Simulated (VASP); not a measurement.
Here is a VASP 6.6.1 calculation.

Contents of INCAR:

```
ALGO = Normal
EDIFF = 1E-6
ENCUT = 500
GGA = PE
GGA_COMPAT = False
ISIF = 2
ISMEAR = 0
LASPH = True
LCHARG = False
LREAL = False
LWAVE = False
NBANDS = 22
NELM = 120
PREC = Accurate
SIGMA = 0.1
```

The input KPOINTS:

```
k-points
0
Gamma
  10 10 10
```

Contents of POSCAR:

```
B6I
1.0
    4.2766374370      0.0000000000      0.0000000000
    0.0000000000      4.2766374370      0.0000000000
    0.0000000000      0.0000000000      4.2766374370
B I
6 1
Direct
    0.7000422658      0.0000000000      0.0000000000
    0.2999577342      0.0000000000      0.0000000000
    0.0000000000      0.0000000000      0.7000422658
    0.0000000000      0.0000000000      0.2999577342
    0.0000000000      0.2999577342      0.0000000000
    0.0000000000      0.7000422658      0.0000000000
    0.5000000000      0.5000000000      0.5000000000
```

Potentials or basis: VASP PAW PBE potentials, release 64 (B, I).

Run with:

```sh
$ cat potpaw_PBE.64/B/POTCAR potpaw_PBE.64/I/POTCAR > POTCAR
$ mpirun -np 1 vasp_std > vasp.out
```

Task: Predict the pressure.

Result: 0.0 GPa.

Task: What does it give for the band gap on the k mesh?

Result: Zero (an odd number of electrons rules out a gap without spin polarisation).

Task: Estimate the largest force.

Result: 0.014 eV/Å.

Forces on the atoms (eV/Å):
```
B   -0.014  0.000  0.000
B    0.014  0.000  0.000
B    0.000  0.000 -0.014
B    0.000  0.000  0.014
B    0.000  0.014  0.000
B    0.000 -0.014  0.000
I    0.000  0.000  0.000
```

Caveat: spin-orbit coupling is left out, which moves the levels of the heavy elements; an odd number of electrons without spin polarisation forces a metal; a magnetic or distorted state may lie lower.

The PBE single point behind this (7 atoms in its input) took 2.3 min of wall time on one MPI rank of Intel Xeon 8481C. The host was shared with other jobs.
